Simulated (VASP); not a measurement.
Write the native input for VASP 6.6.1 that does the following.

- Task: single point
- Functional: PBE
- Dispersion: D3(BJ)
- Potentials or basis: VASP PAW PBE potentials, release 64 (Si, Ge_d)
- Cutoff: 410 eV
- k mesh: 9 × 9 × 1
- Occupations: gaussian, width 0.1 eV
- Spin: no spin polarisation
- Dipole correction: yes
- Further INCAR settings: ALGO = Normal; EDIFF = 1e-06; NBANDS = 26; NELMDL = -8

The structure of SiGe lies in POSCAR:

```
SiGe
1.0
    3.9205607086      0.0000000000      0.0000000000
   -1.9602803543      3.3953051707      0.0000000000
    0.0000000000      0.0000000000     18.6764400429
Si Ge
2 2
Direct
    0.3333333333      0.6666666667      0.2821851092
    0.8333333333      0.6666666667      0.4455801417
    0.6666666667      0.3333333333      0.2409452760
    0.5000000000      1.0000000000      0.4030064246
```

This cell differs from its parent crystal: layers slid over each other, then relaxed in part.

One way to write it, as run:

INCAR

```
  PREC = Accurate
  ENCUT = 410
  EDIFF = 1E-6
  ISMEAR = 0
  SIGMA = 0.1
  LREAL = False
  LASPH = True
  NELM = 120
  ALGO = Normal
  ISIF = 2
  LWAVE = False
  LCHARG = True
  LDIPOL = True
  IDIPOL = 3
  DIPOL = 0.5 0.5 0.343
  GGA = PE
  IVDW = 12
  LELF = True
  LVHAR = True
  LVACPOTAV = True
  NBANDS = 26
  GGA_COMPAT = False
  NELMDL = -8
```

KPOINTS

```
Automatic mesh
0
Gamma
  9 9 1
```

Potentials or basis: VASP PAW PBE potentials, release 64 (Si, Ge_d).

Command:

```console
$ cat potpaw_PBE.64/Si/POTCAR potpaw_PBE.64/Ge_d/POTCAR > POTCAR
$ mpirun -np 1 vasp_std > vasp.out
```

It gave:

```
Largest force              : 0.251 eV/Å
Band gap on the k mesh     : 0.41 eV (least direct gap 0.58 eV)
Dispersion energy per atom : -0.241 eV
```

Caveat: the cell differs from its parent crystal (layers slid over each other, then relaxed in part); semilocal functionals underestimate gaps, and a narrow one can read as zero.

Run time: 3.4 min on 1 thread of Intel(R) Xeon(R) Processor (Emerald Rapids), with other jobs on the host, peak memory 0.36 GiB.
